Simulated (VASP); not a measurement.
Wanted: the native input for a VASP 6.6.1 run.

```yaml
Task: single point
Functional: PBE
Potentials_or_basis: VASP PAW PBE potentials, release 64 (Zn, O)
Cutoff: 520 eV
k_mesh: 10 × 10 × 10
Occupations: fermi-dirac, width 0.02 eV
Spin: no spin polarisation
Dipole_correction: no
Further_INCAR_settings: ALGO = Fast; EDIFF = 1e-07; NBANDS = 16
```

The structure of ZnO lies in POSCAR:

```
ZnO
1.0
    0.0000000000      2.2763938208      2.3781486246
    2.2763938208      0.0000000000      2.3781486246
    2.2763938208      2.2763938208      0.0000000000
Zn O
1 1
Direct
    0.0000000000      0.0000000000      0.0000000000
    0.2500000000      0.2500000000      0.2500000000
```

This cell differs from its parent crystal: uniaxial z strain +4.5%.

One way to write it, as run:

INCAR

```
SYSTEM = ZnO
  PREC = Accurate
  ENCUT = 520
  EDIFF = 1E-7
  ISMEAR = -1
  SIGMA = 0.02
  LREAL = .FALSE.
  LASPH = .TRUE.
  NELM = 100
  ALGO = Fast
  ISIF = 2
  LWAVE = .FALSE.
  LCHARG = .FALSE.
  GGA = PE
  NBANDS = 16
```

KPOINTS

```
Automatic mesh
0
G
  10 10 10
  0 0 0
```

Potentials or basis: VASP PAW PBE potentials, release 64 (Zn, O).

The run is started by

```sh
$ cat potpaw_PBE.64/Zn/POTCAR potpaw_PBE.64/O/POTCAR > POTCAR
$ mpirun -np 1 vasp_std > vasp.out
```

Results of the run:

- Pressure: 0.7 GPa
- Band gap on the k mesh: 0.58 eV

Caveat: the cell differs from its parent crystal (uniaxial z strain +4.5%).

Run time: 12 s on 1 thread of Intel(R) Xeon(R) 6975P-C (Granite Rapids) (shared host), peak memory 0.16 GiB.
